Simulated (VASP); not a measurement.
# CdTe (F-43m) in VASP: a series of runs, part 2 of 2

VASP 6.6.1. Earlier steps stand in the parts before.

## (3) Single point, LDA

This run uses another cell than the first one, of 35.36 Å³/atom.

Contents of INCAR:

```
SYSTEM = CdTe
PREC = Accurate
ENCUT = 500
EDIFF = 1E-6
ISMEAR = 0
SIGMA = 0.1
LREAL = .False.
LASPH = .True.
NELM = 120
ALGO = Normal
ISIF = 2
LWAVE = .False.
LCHARG = .False.
GGA = CA
NBANDS = 16
GGA_COMPAT = .False.
```

Contents of KPOINTS:

```
regular mesh
0
Gamma
  6 6 6
  0 0 0
```

Contents of POSCAR:

```
CdTe
1.0
    0.0000000000      3.2821135600      3.2821135600
    3.2821135600      0.0000000000      3.2821135600
    3.2821135600      3.2821135600      0.0000000000
Cd Te
1 1
Direct
    0.0000000000      0.0000000000      0.0000000000
    0.7500000000      0.7500000000      0.7500000000
```

Potentials or basis: VASP PAW LDA potentials, release 64 (Cd, Te).

Started as:

```
$ cat potpaw_LDA.64/Cd/POTCAR potpaw_LDA.64/Te/POTCAR > POTCAR
$ mpirun -np 1 vasp_std > vasp.out
```

OUTCAR:

```text
SYSTEM = CdTe
   PREC = Accurate
   ENCUT = 500
   EDIFF = 1E-6
   ISMEAR = 0
   LREAL = .False.
   LASPH = .True.
   NELM = 120
   ISIF = 2
   GGA = CA

 ion  position               nearest neighbor table
   1  0.000  0.000  0.000-   2 2.84   2 2.84   2 2.84   2 2.84
   2  0.750  0.750  0.750-   1 2.84   1 2.84   1 2.84   1 2.84

  LATTYP: Found a face centered cubic cell.
 ALAT       =     6.5642271200

  Lattice vectors:

 A1 = (   0.0000000000,   3.2821135600,   3.2821135600)
[... 479 lines left out ...]

------------------------ aborting loop because EDIFF is reached ----------------------------------------

  FORCE on cell =-STRESS in cart. coord.  units (eV):
  Direction    XX          YY          ZZ          XY          YZ          ZX
  --------------------------------------------------------------------------------------
  -------------------------------------------------------------------------------------
  Total       -1.1413814     -1.1413814     -1.1413814     -0.0000000     -0.0000000      0.0000000
  in kB      -25.8613121    -25.8613121    -25.8613121     -0.0000000     -0.0000000      0.0000000
  external PRESSURE =     -25.8613121 kB  Pullay stress =       0.0000000 kB

 VOLUME and BASIS-vectors are now :
 -----------------------------------------------------------------------------
  energy-cutoff  :      500.00
  volume of cell :       70.71
      direct lattice vectors                 reciprocal lattice vectors
     0.000000000  3.282113560  3.282113560    -0.152340859  0.152340859  0.152340859
     3.282113560  0.000000000  3.282113560     0.152340859 -0.152340859  0.152340859
     3.282113560  3.282113560  0.000000000     0.152340859  0.152340859 -0.152340859

 POSITION                                       TOTAL-FORCE (eV/Angst)
 -----------------------------------------------------------------------------------
      0.00000      0.00000      0.00000         0.000000      0.000000      0.000000
      4.92317      4.92317      4.92317        -0.000000     -0.000000     -0.000000
 -----------------------------------------------------------------------------------
    total drift:                               -0.000000     -0.000000     -0.000000

  FREE ENERGIE OF THE ION-ELECTRON SYSTEM (eV)
  ---------------------------------------------------
  free  energy   TOTEN  =        -6.0060761427 eV

  energy  without entropy=       -6.0060682044  energy(sigma->0) =       -6.00607217
```

OSZICAR:

```text
N       E                     dE             d eps       ncg     rms          rms(c)
DAV:   1     0.101799284261E+03    0.10180E+03   -0.80365E+03   512   0.942E+02
DAV:   2    -0.239165077963E+01   -0.10419E+03   -0.98807E+02   640   0.236E+02
DAV:   3    -0.621460291739E+01   -0.38230E+01   -0.38185E+01   608   0.471E+01
DAV:   4    -0.625115870316E+01   -0.36556E-01   -0.36555E-01   792   0.413E+00
DAV:   5    -0.625124694998E+01   -0.88247E-04   -0.88247E-04   656   0.191E-01    0.518E+00
DAV:   6    -0.603005375444E+01    0.22119E+00   -0.36918E-01   632   0.733E+00    0.424E+00
DAV:   7    -0.600846770686E+01    0.21586E-01   -0.81417E-02   624   0.192E+00    0.165E+00
DAV:   8    -0.600633015550E+01    0.21376E-02   -0.92172E-03   544   0.111E+00    0.353E-01
DAV:   9    -0.600607883225E+01    0.25132E-03   -0.77717E-04   656   0.302E-01    0.824E-02
DAV:  10    -0.600607291323E+01    0.59190E-05   -0.80764E-05   616   0.862E-02    0.459E-02
DAV:  11    -0.600607676631E+01   -0.38531E-05   -0.17904E-05   616   0.341E-02    0.281E-02
DAV:  12    -0.600607614271E+01    0.62360E-06   -0.13481E-06   544   0.850E-03
   1 F= -.60060761E+01 E0= -.60060722E+01  d E =-.793835E-05
```

stdout:

```text
POSCAR found type information on POSCAR CdTe
 POSCAR found :  2 types and       2 ions
 scaLAPACK will be used
 LDA part: xc-table for (Slater(with rela. corr.)+CA(PZ))
 , standard interpolation
 POSCAR, INCAR and KPOINTS ok, starting setup
 FFT: planning ... GRIDC
 FFT: planning ... GRID_SOFT
 FFT: planning ... GRID
 WAVECAR not read
 entering main loop
```

It took 17 s on 1 thread of Intel Xeon 8481C, shared host; peak memory 0.18 GiB.

Results:

```yaml
Free_energy: -6.0061 eV
Pressure: -2.6 GPa
Band_gap_on_the_k_mesh: 0.43 eV
```

Caveat: semilocal functionals underestimate gaps, and a narrow one can read as zero; spin-orbit coupling is left out, which moves the levels of the heavy elements.
